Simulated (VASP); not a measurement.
# CaMgF4 in VASP: a series of runs, part 2 of 2

VASP 6.6.1. The steps go on from the part before.

**6. Relaxation of cell and atoms, PBEsol**

This run uses another cell than the first one, of 15.21 Å³/atom.

Input file INCAR:

```
PREC     = Accurate       # precision mode
ENCUT    = 600            # plane-wave cutoff, eV
EDIFF    = 1E-6           # SCF threshold, eV
ISMEAR   = -1             # smearing method
SIGMA    = 0.03           # smearing width, eV
LREAL    = False          # projectors in reciprocal space
LASPH    = True           # aspherical terms in the spheres
NELM     = 80             # most SCF steps
ALGO     = Normal         # electronic algorithm
ISIF     = 3              # what is computed and relaxed
LWAVE    = False          # write WAVECAR
LCHARG   = False          # write CHGCAR
GGA      = PS             # functional
IBRION   = 2              # ionic algorithm
NSW      = 100            # ionic steps
EDIFFG   = -0.01          # ionic threshold
```

Input file KPOINTS:

```
regular mesh
0
Gamma
  6 6 6
```

Input file POSCAR:

```
CaMgF4
1.0
    2.0214413000      1.1670796800      6.4491786900
   -2.0214413000      1.1670796800      6.4491786900
    0.0000000000     -2.3341593500      6.4491786900
Ca Mg F
1 1 4
Direct
    0.0000000000      0.0000000000      0.0000000000
    0.5000000000      0.5000000000      0.5000000000
    0.6228010000      0.6228010000      0.6228010000
    0.8709030000      0.8709030000      0.8709030000
    0.1290970000      0.1290970000      0.1290970000
    0.3771990000      0.3771990000      0.3771990000
```

Potentials or basis: VASP PAW PBE potentials, release 64 (Ca_sv, Mg, F).

On the command line:

```sh
$ cat potpaw_PBE.64/Ca_sv/POTCAR potpaw_PBE.64/Mg/POTCAR potpaw_PBE.64/F/POTCAR > POTCAR
$ mpirun -np 1 vasp_std > vasp.out
```

OUTCAR:

```text
PREC = Accurate
   ENCUT = 600
   EDIFF = 1E-6
   ISMEAR = -1
   LREAL = False
   LASPH = True
   NELM = 80
   ISIF = 3
   GGA = PS
   IBRION = 2
   NSW = 100
   EDIFFG = -0.01

 ion  position               nearest neighbor table
   1  0.000  0.000  0.000-   3 2.48   6 2.48   3 2.48   3 2.48   6 2.48   6 2.48   5 2.50   4 2.50

   2  0.500  0.500  0.500-   3 2.38   6 2.38   5 2.44   4 2.44   5 2.44   5 2.44   4 2.44   4 2.44

   3  0.623  0.623  0.623-   2 2.38   1 2.48   1 2.48   1 2.48
   4  0.871  0.871  0.871-   2 2.44   2 2.44   2 2.44   1 2.50
   5  0.129  0.129  0.129-   2 2.44   2 2.44   2 2.44   1 2.50
   6  0.377  0.377  0.377-   2 2.38   1 2.48   1 2.48   1 2.48

  LATTYP: Found a trigonal (rhomboedric) cell.
 ALAT       =     6.8585862745
 COS(alpha) =     0.8262667069

  Lattice vectors:

 A1 = (   2.0214413000,   1.1670796800,   6.4491786900)
 A2 = (  -2.0214413000,   1.1670796800,   6.4491786900)
[... 958 lines left out ...]

[... ionic steps 4 to 7 ...]

--------------------------------------- Ionic step        8  -------------------------------------------

 number of electron      40.0000004 magnetization

------------------------ aborting loop because EDIFF is reached ----------------------------------------
[... 75 lines left out ...]
--------------------------------------- Ionic step       10  -------------------------------------------

 number of electron      40.0000004 magnetization

 Free energy of the ion-electron system (eV)
  ---------------------------------------------------
  ext. energy  EPLUGINS =         0.00000000
  ---------------------------------------------------
  free energy    TOTEN  =       -33.65581424 eV

  energy without entropy =      -33.65581424  energy(sigma->0) =      -33.65581424

 E-fermi :   0.3967     XC(G=0): -10.2481

 val. band max:       -0.2419215802   @ k =   0.5000   0.5000   0.0000
 cond. band min:       6.1648957544   @ k =   0.0000   0.0000   0.0000
 fundamental gap:      6.4068173346
 Fermi energy:         0.3966860022

 k-point     1 :       0.0000    0.0000    0.0000
  band No.  band energies     occupation
      1     -36.3674      2.00000
      2     -21.0986      2.00000
      3     -20.9381      2.00000
      4     -20.2580      2.00000
      5     -19.4456      2.00000
      6     -17.4498      2.00000
[... 672 lines left out ...]
  FREE ENERGIE OF THE ION-ELECTRON SYSTEM (eV)
  ---------------------------------------------------
  free  energy   TOTEN  =       -33.6558142430 eV

  energy  without entropy=      -33.6558142429  energy(sigma->0) =      -33.65581424

 reached required accuracy - stopping structural energy minimisation
```

Wall time 49 min (1 thread of Oxide Virtual Turin-like, shared host); peak memory 0.47 GiB.

Results:

```
Free energy                           : -33.6558 eV
Relaxed volume                        : 11.62 Å³/atom
Relaxed cell                          : a = 6.253 Å, b = 6.253 Å, c = 6.253 Å, α = 34.42°, β = 34.42°, γ = 34.42°
Space group after relaxing (to 0.1 Å) : R-3m (No. 166)
Energy gained by relaxing             : 219.8 meV/atom
Ionic steps                           : 10
Pressure after relaxing               : 0.0 GPa
Largest force after relaxing          : 0.005 eV/Å
Band gap on the k mesh                : 6.41 eV (least direct gap 6.93 eV)
```

Forces in eV/Å, atoms in the order of the input:
```
Ca   0.000  0.000  0.000
Mg   0.000  0.000  0.000
F    0.000  0.000  0.001
F    0.000  0.000 -0.005
F    0.000  0.000  0.005
F    0.000  0.000 -0.001
```

Stress tensor (GPa, compression positive):
```
 0.04  0.00  0.00
 0.00  0.04  0.00
 0.00  0.00 -0.13
```

Step by step:
| step | energy change (eV) | largest force (eV/Å) | pressure (GPa) | volume (Å³) |
| --- | --- | --- | --- | --- |
| 1 | 0.0000 | 0.3621 | -14.65 | 91.29 |
| 2 | -1.1904 | 0.5169 | -5.02 | 74.11 |
| 3 | -1.2629 | 0.5655 | -0.25 | 70.19 |
| 4 | -1.2633 | 0.5708 | 0.31 | 69.81 |
| 5 | -1.3004 | 0.3443 | 0.30 | 69.61 |
| 6 | -1.3180 | 0.0350 | 0.48 | 69.33 |
| 7 | -1.3180 | 0.0270 | 0.46 | 69.35 |
| 8 | -1.3188 | 0.0078 | -0.16 | 69.78 |
| 9 | -1.3188 | 0.0094 | -0.11 | 69.74 |
| 10 | -1.3189 | 0.0054 | -0.02 | 69.70 |

Final structure:
```yaml
crystal:
  lattice:
    - [1.85038, 1.06832, 5.87675]
    - [-1.85038, 1.06832, 5.87675]
    - [0.00000, -2.13664, 5.87675]
  atoms:
    - { symbol: Ca, position: [0.00000, 0.00000, 0.00000] }
    - { symbol: Mg, position: [0.50000, 0.50000, 0.50000] }
    - { symbol: F, position: [0.61767, 0.61767, 0.61767] }
    - { symbol: F, position: [0.86845, 0.86845, 0.86845] }
    - { symbol: F, position: [0.13155, 0.13155, 0.13155] }
    - { symbol: F, position: [0.38233, 0.38233, 0.38233] }
```

Levels at points of the mesh, in eV from the valence-band top:
| k point | band 18 | band 19 | band 20 | band 21 | band 22 | band 23 |
| --- | --- | --- | --- | --- | --- | --- |
| (0.00, 0.00, 0.00) | -0.60 | -0.52 | -0.52 | 6.41 | 8.86 | 8.86 |
| (0.50, 0.00, 0.00) | -0.45 | -0.31 | -0.27 | 8.01 | 9.54 | 9.61 |
| (0.50, 0.50, 0.00) | -0.55 | -0.25 | 0.00 | 7.91 | 9.51 | 9.61 |
| (0.50, 0.50, 0.50) | -1.16 | -0.68 | -0.68 | 7.85 | 8.11 | 8.84 |

Caveat: the volume moved by over 15 % at a fixed basis, so the end points are rough; the PAW data sets were made with another functional, which shifts forces and pressure a little.

**7. Summary**

```csv
task,level,cell,k mesh,cutoff (eV),smearing,gap on the mesh (eV),pressure (GPa),largest force (eV/Å)
single point,r2SCAN+rVV10,"a = 6.224 Å, angles 34.6°, 6 atoms, atomic positions A",10 × 10 × 10,520,fermi-dirac 0.03 eV,7.26,0.0,0.09
single point,PBEsol,"a = 6.250 Å, angles 34.5°, 6 atoms, atomic positions B",6 × 6 × 6,520,fermi-dirac 0.03 eV,6.40,-0.2,0.05
single point,r2SCAN+rVV10,"a = 6.224 Å, angles 34.6°, 6 atoms, atomic positions A",8 × 8 × 8,520,fermi-dirac 0.03 eV,7.26,0.0,0.09
single point,PBEsol,"a = 6.249, b = 6.251, c = 6.250 Å, angles 34.5, 34.5, 34.5°, 6 atoms, atomic positions C",6 × 6 × 6,520,fermi-dirac 0.05 eV,6.40,-0.1,0.06
relaxation of cell and atoms,PBEsol,"relaxed from a = 6.859 Å, angles 34.3°, 6 atoms, atomic positions D",6 × 6 × 6,600,fermi-dirac 0.03 eV,6.41,0.0,0.01
```

Alike in all rows: potentials or basis VASP PAW PBE potentials, release 64 (Ca_sv, Mg, F); no spin polarisation.

Caveats: the PAW data sets were made with another functional, which shifts forces and pressure a little; the volume moved by over 15 % at a fixed basis, so the end points are rough (at least some runs).

Total energies depend on the potentials used, so only differences within one code and one set of settings carry meaning.
